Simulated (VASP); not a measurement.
Here is a VASP 6.6.1 calculation.

INCAR

```
PREC = Accurate ; ENCUT = 520
EDIFF = 1E-6 ; ISMEAR = 0
SIGMA = 0.05 ; LREAL = Auto
LASPH = T ; NELM = 150
ALGO = Normal ; ISIF = 2
LWAVE = F ; LCHARG = F
ISPIN = 2 ; MAGMOM = 0 0 0 0 0 0 0 0 0 0 0 0 0 0 0 0 0 0 0.2 0 0 0 0 0 0.2 0 0 0 0 0 0 0 0 0 0 0 0 0 0 0 0 0.2 0 0 0 0 0 0 0.2
LORBIT = 11 ; LMAXMIX = 4
GGA = PE ; NELECT = 416.0
NBANDS = 242 ; LUSENCCL = F
```

KPOINTS

```
Automatic mesh
0
Gamma
  2 1 1
```

The input POSCAR:

```
HW16S32
1.0
   -3.1580000000     -5.4698160000     -0.0000010000
    9.4740000000     -5.4698160000      0.0000000000
    0.0000000000      1.8232720000     12.3266670000
W S H
16 32 1
Direct
    0.0042831395      0.0014109470      0.0005355143
    0.5034999794      0.0011753739      0.0007869317
    0.2512838319      0.2517292946      0.0015278296
    0.3772795251      0.1256786095      0.5030383365
    0.7529983090      0.2519098635      0.0006236264
    0.8773583541      0.1260310168      0.5028483326
    0.5042494597      0.5007314714     -0.0012212089
    0.6277678629      0.3760443761      0.5034843405
    0.0058115823      0.5009489108      0.0007962232
    0.1272289813      0.3758078726      0.5034470636
    0.7548965420      0.7510518862      0.0003824491
    0.8771764783      0.6259079265      0.5030180445
    0.2547910155      0.7504945213      0.0004199647
    0.3769131848      0.6259167350      0.5032917132
    0.1271666691      0.8756004164      0.5026260763
    0.6271882724      0.8757738133      0.5025936876
    0.0950535955      0.0318343172      0.3749931585
    0.5951535123      0.0319998446      0.3750251033
    0.3458217958      0.2818668215      0.3759093463
    0.4708170308      0.1574687658      0.8733700285
    0.8453686930      0.2823444953      0.3752640745
    0.9711803273      0.1575482069      0.8728076445
    0.5945756799      0.5319473575      0.3752958121
    0.7232361963      0.4082750810      0.8725043340
    0.0949003937      0.5320052271      0.3757331679
    0.2220892591      0.4069021599      0.8724862558
    0.8449374962      0.7817862274      0.3748316070
    0.9722177630      0.6576577585      0.8724582802
    0.3450499094      0.7815954613      0.3749522702
    0.4729728311      0.6566892293      0.8722424677
    0.2218921232      0.9070949902      0.8729334991
    0.7220965876      0.9074412474      0.8732349836
    0.1592022363      0.0530286506      0.6306120218
    0.6595484608      0.0531298110      0.6305763962
    0.4095399992      0.3031222292      0.6312272703
    0.5356462135      0.1782923407      0.1286522679
    0.9097591029      0.3031657197      0.6310873979
    0.0337071725      0.1786499138      0.1290175650
    0.6594304565      0.5536954869      0.6309685572
    0.7865087535      0.4285865916      0.1285103850
    0.1592098017      0.5532803359      0.6312857689
    0.2699745498      0.4247326024      0.1333304035
    0.9093819517      0.8033745153      0.6305437057
    0.0364082143      0.6792938541      0.1285386465
    0.4092888363      0.8035376420      0.6306106225
    0.5368421382      0.6777373147      0.1276837457
    0.2860724619      0.9279667267      0.1286497092
    0.7866374325      0.9284107863      0.1282051581
    0.1577550655      0.3880022631      0.2201198958
```

Potentials or basis: VASP PAW PBE potentials, release 64 (W_sv, S, H).

Command:

```console
$ cat potpaw_PBE.64/W_sv/POTCAR potpaw_PBE.64/S/POTCAR potpaw_PBE.64/H/POTCAR > POTCAR
$ mpirun -np 1 vasp_std > vasp.out
```

Predict the largest force.

0.687 eV/Å.

Estimate the site moments.

W +0.02, +0.00, +0.01, +0.12, -0.00 (each value once); S +0.00, -0.00, +0.01 (each value once); H +0.03 μB.

Estimate the net moment.

0.38 μB per cell.

Forces in eV/Å, atoms in the order of the input:
```
W   -0.051  0.041  0.020
W    0.012 -0.035  0.033
W   -0.310 -0.033 -0.135
W   -0.023  0.023  0.000
W    0.016  0.161 -0.022
W   -0.020  0.021  0.000
W    0.068 -0.168  0.369
W    0.022 -0.009 -0.009
W    0.382  0.221 -0.133
W    0.012 -0.007  0.043
W   -0.005  0.056  0.074
W    0.039  0.044 -0.004
W    0.000  0.011  0.069
W   -0.012 -0.048 -0.015
W    0.042 -0.012 -0.004
W    0.001 -0.002  0.016
S    0.004 -0.002  0.047
S   -0.005 -0.001  0.040
S   -0.014  0.003  0.052
S    0.028  0.024  0.034
S   -0.010  0.033  0.062
S    0.016  0.008  0.024
S   -0.009 -0.004  0.036
S    0.010  0.029 -0.044
S    0.015 -0.003  0.056
S   -0.012  0.014  0.123
S   -0.005  0.009  0.048
S   -0.076  0.022  0.053
S   -0.003 -0.005  0.042
S   -0.057  0.023 -0.027
S    0.020 -0.014  0.009
S    0.015  0.002 -0.024
S   -0.005 -0.008 -0.050
S   -0.002 -0.003 -0.036
S   -0.011 -0.007 -0.074
S    0.017 -0.017 -0.010
S   -0.001  0.008 -0.045
S   -0.067  0.046 -0.039
S   -0.015  0.004 -0.038
S    0.092  0.049 -0.127
S    0.008 -0.003 -0.079
S   -0.084  0.206  0.129
S    0.000  0.003 -0.037
S   -0.030 -0.035 -0.032
S   -0.013 -0.007 -0.032
S    0.005 -0.011 -0.046
S   -0.003 -0.015 -0.035
S    0.023  0.023 -0.025
H   -0.004 -0.636 -0.259
```

Caveat: the k points lie up to 0.58 Å⁻¹ apart; the cell carries a net charge on a neutralising background, which shifts energy and pressure.

The PBE single point behind this (49 atoms in its input) took 5.5 min of wall time on one NVIDIA H100 GPU, with one MPI rank of AMD EPYC 7R13 (Zen 3). The host and GPU were shared, so the time is rough.
